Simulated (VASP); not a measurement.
A run of VASP 6.6.1 is set up as follows.

The input INCAR:

```
  ALGO = Normal
  EDIFF = 1E-6
  ENCUT = 520
  GGA = PS
  ISIF = 2
  ISMEAR = 0
  ISPIN = 2
  LASPH = True
  LCHARG = True
  LELF = True
  LMAXMIX = 6
  LORBIT = 11
  LREAL = False
  LVHAR = True
  LWAVE = False
  MAGMOM = 7.19 0
  NBANDS = 22
  NELM = 150
  PREC = Accurate
  SIGMA = 0.05
```

File KPOINTS:

```
k-points
0
Gamma
  8 8 8
```

Contents of POSCAR:

```
EuSb
1.0
    0.0000000000      3.5423286549      3.5423286549
    3.5601293014     -0.0178006465      3.5601293014
    3.5601293014      3.5601293014     -0.0178006465
Eu Sb
1 1
Direct
    0.0000000000      0.0000000000      0.0000000000
    0.2500000000      0.2500000000      0.2500000000
```

Potentials or basis: VASP PAW PBE potentials, release 64 (Eu, Sb).

Launch:

```console
$ cat potpaw_PBE.64/Eu/POTCAR potpaw_PBE.64/Sb/POTCAR > POTCAR
$ mpirun -np 1 vasp_std > vasp.out
```

(1) Estimate the largest force.

(2) What does it give for the net moment?

(3) Predict the pressure.

## Answers

(1) 0.073 eV/Å.

(2) 6.00 μB per cell.

(3) -0.1 GPa.

Caveat: the PAW data sets were made with another functional, which shifts forces and pressure a little; a cell with one magnetic atom can't hold antiferromagnetic order, which such compounds often take.

Timing: the PBEsol single point behind this (2 atoms in its input) took 19 min of wall time on one MPI rank of Intel Xeon (Emerald Rapids). The host was shared, so the time is rough.
